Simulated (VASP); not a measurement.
Zr: single point with PBE

Crystal: Zr.

```
Zr
1.0
     1.53997   -5.30667   -0.33900
     1.53997    5.30667   -0.33900
    -0.94701    0.00000    3.02188
Zr
2
Direct
  0.87500 0.12500 0.25000
  0.12500 0.87500 0.75000
```

```json
{
  "Program": "VASP 6.6.1",
  "Task": "single point",
  "Functional": "PBE",
  "Potentials or basis": "VASP PAW PBE potentials, release 64 (Zr_sv)",
  "Cutoff": "520 eV",
  "k mesh": "6 × 6 × 6",
  "Occupations": "gaussian, width 0.1 eV",
  "Spin": "no spin polarisation",
  "Dipole correction": "no",
  "Further INCAR settings": "ALGO = Normal; EDIFF = 1e-06; NBANDS = 19"
}
```

```json
{
  "Pressure": "0.0 GPa",
  "Band gap on the k mesh": "zero (bands 12 and 13 overlap by 1.32 eV)"
}
```

Stress tensor (GPa, compression positive):
```
-0.14  0.00 -0.02
 0.00  0.10  0.00
-0.02  0.00 -0.09
```

Levels at points of the mesh, in eV from the Fermi level:
| k point | band 9 | band 10 | band 11 | band 12 | band 13 | band 14 | band 15 | band 16 |
| --- | --- | --- | --- | --- | --- | --- | --- | --- |
| (0.00, 0.00, 0.00) | -5.44 | -2.82 | 0.37 | 1.04 | 1.05 | 1.46 | 1.50 | 2.07 |
| (0.50, 0.00, 0.00) | -2.57 | -2.44 | -1.94 | -0.16 | 0.82 | 1.59 | 2.83 | 4.10 |
| (0.50, 0.50, 0.00) | -3.85 | -3.85 | -0.23 | -0.23 | 1.21 | 1.22 | 2.09 | 2.10 |
| (0.00, 0.00, 0.50) | -2.11 | -2.11 | -0.85 | -0.85 | 0.01 | 0.01 | 3.61 | 3.61 |
| (0.50, 0.00, 0.50) | -2.57 | -2.44 | -1.94 | -0.16 | 0.83 | 1.59 | 2.83 | 4.09 |
| (0.50, 0.50, 0.50) | -2.86 | -2.86 | -1.03 | -1.03 | 2.06 | 2.06 | 2.83 | 2.83 |

Run time: 42 s on 1 thread of Intel(R) Xeon(R) Platinum 8488C (Sapphire Rapids), with other jobs on the host, peak memory 0.21 GiB.

Caveat: the k points lie up to 0.40 Å⁻¹ apart, too coarse for converged energies and pressures of a metal.
